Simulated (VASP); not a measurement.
# LiSb3 (Pm-3m) in VASP: a series of runs, part 2 of 2

VASP 6.6.1.

### Step 4. Single point, PBE

This run uses another cell than the first one, of 25.57 Å³/atom.

INCAR

```
PREC = Accurate
ENCUT = 750
EDIFF = 1E-6
ISMEAR = -1
SIGMA = 0.01
LREAL = F
LASPH = T
NELM = 120
ALGO = Normal
ISIF = 2
LWAVE = F
LCHARG = F
GGA = PE
NBANDS = 17
GGA_COMPAT = F
```

KPOINTS

```
Automatic mesh
0
Gamma
  4 4 4
```

POSCAR

```
LiSb3
1.0
    4.6763021048      0.0000000000      0.0000000000
    0.0000000000      4.6763021048      0.0000000000
    0.0000000000      0.0000000000      4.6763021048
Li Sb
1 3
Direct
    0.0000000000      0.0000000000      0.0000000000
    0.0000000000      0.5000000000      0.5000000000
    0.5000000000      0.0000000000      0.5000000000
    0.5000000000      0.5000000000      0.0000000000
```

Potentials or basis: VASP PAW PBE potentials, release 64 (Li_sv, Sb).

Command:

```console
cat potpaw_PBE.64/Li_sv/POTCAR potpaw_PBE.64/Sb/POTCAR > POTCAR
mpirun -np 1 vasp_std > vasp.out
```

OUTCAR:

```text
PREC = Accurate
   ENCUT = 750
   EDIFF = 1E-6
   ISMEAR = -1
   LREAL = F
   LASPH = T
   NELM = 120
   ISIF = 2
   GGA = PE

 ion  position               nearest neighbor table
   1  0.000  0.000  0.000-
   2  0.000  0.500  0.500-   3 3.31   4 3.31   4 3.31   3 3.31   3 3.31   4 3.31   4 3.31   3 3.31

   3  0.500  0.000  0.500-   2 3.31   4 3.31   4 3.31   2 3.31   4 3.31   4 3.31   2 3.31   2 3.31

   4  0.500  0.500  0.000-   2 3.31   3 3.31   2 3.31   3 3.31   3 3.31   3 3.31   2 3.31   2 3.31

  LATTYP: Found a simple cubic cell.
 ALAT       =     4.6763021048

  Lattice vectors:

 A1 = (   4.6763021048,   0.0000000000,   0.0000000000)
 A2 = (   0.0000000000,   4.6763021048,   0.0000000000)
 A3 = (   0.0000000000,   0.0000000000,   4.6763021048)

Analysis of symmetry for initial positions (statically):
=====================================================================
 Subroutine PRICEL returns:
 Original cell was already a primitive cell.

 Routine SETGRP: Setting up the symmetry group for a
 simple cubic supercell.

 Subroutine GETGRP returns: Found 48 space group operations
 (whereof 48 operations were pure point group operations)
 out of a pool of 48 trial point group operations.

The static configuration has the point symmetry O_h .

Analysis of symmetry for dynamics (positions and initial velocities):
=====================================================================
 Subroutine PRICEL returns:
 Original cell was already a primitive cell.

 Routine SETGRP: Setting up the symmetry group for a
 simple cubic supercell.

 Subroutine GETGRP returns: Found 48 space group operations
 (whereof 48 operations were pure point group operations)
 out of a pool of 48 trial point group operations.

The dynamic configuration has the point symmetry O_h .

 Subroutine INISYM returns: Found 48 space group operations
 (whereof 48 operations are pure point group operations),
[... 103 lines left out ...]
   IMIX   =      4    mixing-type and parameters
     AMIX     =   0.40;   BMIX     =  1.00
     AMIX_MAG =   1.60;   BMIX_MAG =  1.00
  volume/ion in A,a.u.               =      25.57       172.52
  Fermi-wavevector in a.u.,A,eV,Ry     =   0.917480  1.733785 11.452961  0.841769
  Thomas-Fermi vector in A             =   2.042453
   LORBIT       =      0    0 simple, 1 ext, 2 COOP (PROOUT), +10 PAW based schemes
   GGA     = PE    functional components
   LHFCALC =     F    Hartree Fock is set to
   AEXX    =    0.0000 exact exchange contribution
   IVDW    =     0    specifies the selected vdW correction
   LEPSILON=     F    determine dielectric tensor
   LRPA    =     F    only Hartree local field effects (RPA)
 non-spin polarized calculation
  energy-cutoff  :      750.00
  volume of cell :      102.26
 maximum number of plane-waves:      4801
 NGX is ok and might be reduce to    42

 number of electron      17.9999994 magnetization

 Free energy of the ion-electron system (eV)
  ---------------------------------------------------
  ext. energy  EPLUGINS =         0.00000000
  ---------------------------------------------------
  free energy    TOTEN  =       -14.41307455 eV

  energy without entropy =      -14.41035804  energy(sigma->0) =      -14.41171630

 E-fermi :   6.7395     XC(G=0):  -9.5078

 val. band max:        6.7357499742   @ k =   0.2500   0.0000   0.0000
 cond. band min:       6.9109884319   @ k =   0.5000   0.2500   0.2500
 fundamental gap:      0.1752384576
 Fermi energy:         6.7395181513

 k-point     1 :       0.0000    0.0000    0.0000
  band No.  band energies     occupation
      1     -40.5397      2.00000
      2      -5.3608      2.00000
      3      -0.3535      2.00000
      4      -0.3535      2.00000
      5       2.7177      2.00000
      6       2.7177      2.00000
[... 177 lines left out ...]
      4      -2.1470      2.00000
      5       0.7926      2.00000
      6       2.2771      2.00000
[... 9 lines left out ...]
     16      15.0025      0.00000
     17      15.0025      0.00000

------------------------ aborting loop because EDIFF is reached ----------------------------------------

  FORCE on cell =-STRESS in cart. coord.  units (eV):
  Direction    XX          YY          ZZ          XY          YZ          ZX
  --------------------------------------------------------------------------------------
  -------------------------------------------------------------------------------------
  Total       -0.0348633     -0.0348633     -0.0348633      0.0000000      0.0000000     -0.0000000
  in kB       -0.5462241     -0.5462241     -0.5462241      0.0000000      0.0000000     -0.0000000
  external PRESSURE =      -0.5462241 kB  Pullay stress =       0.0000000 kB

 VOLUME and BASIS-vectors are now :
 -----------------------------------------------------------------------------
  energy-cutoff  :      750.00
  volume of cell :      102.26
      direct lattice vectors                 reciprocal lattice vectors
     4.676302105  0.000000000  0.000000000     0.213844182  0.000000000  0.000000000
     0.000000000  4.676302105  0.000000000     0.000000000  0.213844182  0.000000000
     0.000000000  0.000000000  4.676302105     0.000000000  0.000000000  0.213844182

 POSITION                                       TOTAL-FORCE (eV/Angst)
 -----------------------------------------------------------------------------------
      0.00000      0.00000      0.00000         0.000000      0.000000      0.000000
      0.00000      2.33815      2.33815         0.000000      0.000000      0.000000
      2.33815      0.00000      2.33815         0.000000      0.000000      0.000000
      2.33815      2.33815      0.00000         0.000000      0.000000      0.000000
 -----------------------------------------------------------------------------------
    total drift:                               -0.000000     -0.000000      0.000000

  FREE ENERGIE OF THE ION-ELECTRON SYSTEM (eV)
  ---------------------------------------------------
  free  energy   TOTEN  =       -14.4130745519 eV

  energy  without entropy=      -14.4103580381  energy(sigma->0) =      -14.41171630
```

stdout:

```text
POSCAR found type information on POSCAR LiSb
 POSCAR found :  2 types and       4 ions
 scaLAPACK will be used
 LDA part: xc-table for (Slater+PW92), standard interpolation
 POSCAR, INCAR and KPOINTS ok, starting setup
 FFT: planning ... GRIDC
 FFT: planning ... GRID_SOFT
 FFT: planning ... GRID
 WAVECAR not read
 entering main loop
```

Run time: 17 s. Hardware: 1 thread of Intel Xeon 8481C, shared host; peak memory 0.26 GiB.

Results:

```
Free energy            : -14.4131 eV
Pressure               : -0.1 GPa
Band gap on the k mesh : zero (bands 9 and 10 overlap by 2.28 eV)
```

Levels at points of the mesh, in eV from the Fermi level:
| k point | band 6 | band 7 | band 8 | band 9 | band 10 | band 11 | band 12 | band 13 |
| --- | --- | --- | --- | --- | --- | --- | --- | --- |
| (0.00, 0.00, 0.00) | -4.02 | -4.02 | 0.98 | 1.04 | 1.04 | 1.04 | 2.81 | 2.81 |
| (0.50, 0.00, 0.00) | -2.88 | -1.34 | -1.34 | -1.01 | -0.80 | -0.52 | 2.72 | 2.72 |
| (0.50, 0.50, 0.00) | -2.31 | -1.25 | -0.82 | -0.82 | -0.70 | -0.70 | 3.03 | 3.86 |
| (0.50, 0.50, 0.50) | -4.46 | -4.46 | -4.46 | 0.69 | 4.12 | 4.12 | 4.56 | 4.56 |

Caveat: spin-orbit coupling is left out, which moves the levels of the heavy elements.

### Step 5. Summary

| cell | k mesh | gap on the mesh (eV) | pressure (GPa) |
| --- | --- | --- | --- |
| a = 4.661 Å, 4 atoms, atomic positions A | 4 × 4 × 4 | none | 0.5 |
| a = 5.016 Å, 4 atoms, atomic positions B | 3 × 3 × 3 | none | 0.2 |
| a = 4.676 Å, 4 atoms, atomic positions A | 4 × 4 × 4 | none | -0.1 |

Alike in all rows: task single point; level PBE; potentials or basis VASP PAW PBE potentials, release 64 (Li_sv, Sb); no spin polarisation; cutoff (eV) 750; smearing fermi-dirac 0.01 eV.

Caveats: some runs use coarse meshes; spin-orbit coupling is left out, which moves the levels of the heavy elements.

Total energies depend on the potentials used, so only differences within one code and one set of settings carry meaning.

The gap in the log of VASP goes by the Fermi energy; the results here count the filled bands.